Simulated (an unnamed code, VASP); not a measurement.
**Si4Ge: VASP beside the unnamed code**

INCAR

```
  ALGO = Normal
  EDIFF = 1E-7
  EDIFFG = -0.08
  ENCUT = 500
  GGA = PE
  GGA_COMPAT = False
  IBRION = 2
  ISIF = 3
  ISMEAR = 0
  LASPH = True
  LCHARG = False
  LREAL = False
  LWAVE = False
  NELM = 120
  NELMIN = 4
  NSW = 36
  PREC = Accurate
  SIGMA = 0.2
```

KPOINTS

```
k-points
0
Gamma
  5 5 3
```

POSCAR

```
Si4Ge
1.0
    3.7845076500      0.0000000000      0.0000000000
   -1.8922538200      3.2774797600      0.0000000000
    0.0000000000      0.0000000000      6.8245314600
Si Ge
4 1
Direct
    0.8315375500      0.1684624500      0.7496045500
    0.8315375500      0.6630750900      0.7496045500
    0.3369249100      0.1684624500      0.7496045500
    0.0000000000      0.0000000000      0.1387376400
    0.0000000000      0.0000000000      0.4736845000
```

Input for the unnamed code:

```yaml
crystal:
  lattice:
    - [3.78450765, 0.0, 0.0]
    - [-1.89225382, 3.27747976, 0.0]
    - [0.0, 0.0, 6.82453146]
  atoms:
    - { symbol: Si, position: [0.83153755, 0.16846245, 0.74960455] }
    - { symbol: Si, position: [0.83153755, 0.66307509, 0.74960455] }
    - { symbol: Si, position: [0.33692491, 0.16846245, 0.74960455] }
    - { symbol: Si, position: [0.0, 0.0, 0.13873764] }
    - { symbol: Ge, position: [0.0, 0.0, 0.4736845] }
basis:
  ecutwfc: 420
kpoints:
  mp_grid: { grid: [5, 5, 3] }
hamiltonian:
  xc: pbe
scf:
  occupations: { method: gaussian, width: 0.2 }
  lower_state_search: "off"
output:
  forces: true
  stress: true
  eigenvalues: true
relax:
  adjacent_minimum: "off"
  f_tol: 0.08
  max_steps: 16
  cell: { stress_tol: 0.8 }
```

Alike in both runs: task relaxation of cell and atoms; functional PBE; k mesh 5 × 5 × 3; occupations gaussian, width 0.2 eV; no spin polarisation.

```csv
,VASP,unnamed code
version,VASP 6.6.1,unnamed code
potentials or method,"VASP PAW PBE potentials, release 64 (Si, Ge_d), cutoff 500 eV","scalar-relativistic, plane waves, PAW"
valence electrons in the cell,30,30
```

```csv
,VASP,unnamed code,unnamed code less VASP
relaxed volume (Å³/atom),28.62,29.81,+1.189
relaxed cell length with the largest relative difference (Å),5.498,6.652,+1.1544
```

One of these differences is far larger than is usual between the two programs; its cause wasn't traced.

Noted on VASP's run: the volume moved by over 15 %.

How long it took:

- unnamed code: 16 s of wall time on 1 thread of an AMD EPYC 9R45 (Zen 5), started by `dft run input.yaml --threads 1 --pin off --max-ram 2560MiB --backend cpu --events-out ev --progress --plain --runs-dir out`.

Each run was timed once on a host shared with other jobs, which can slow it. The unnamed code's time covers its whole relaxation, of 15 steps. The unnamed code was a development build.
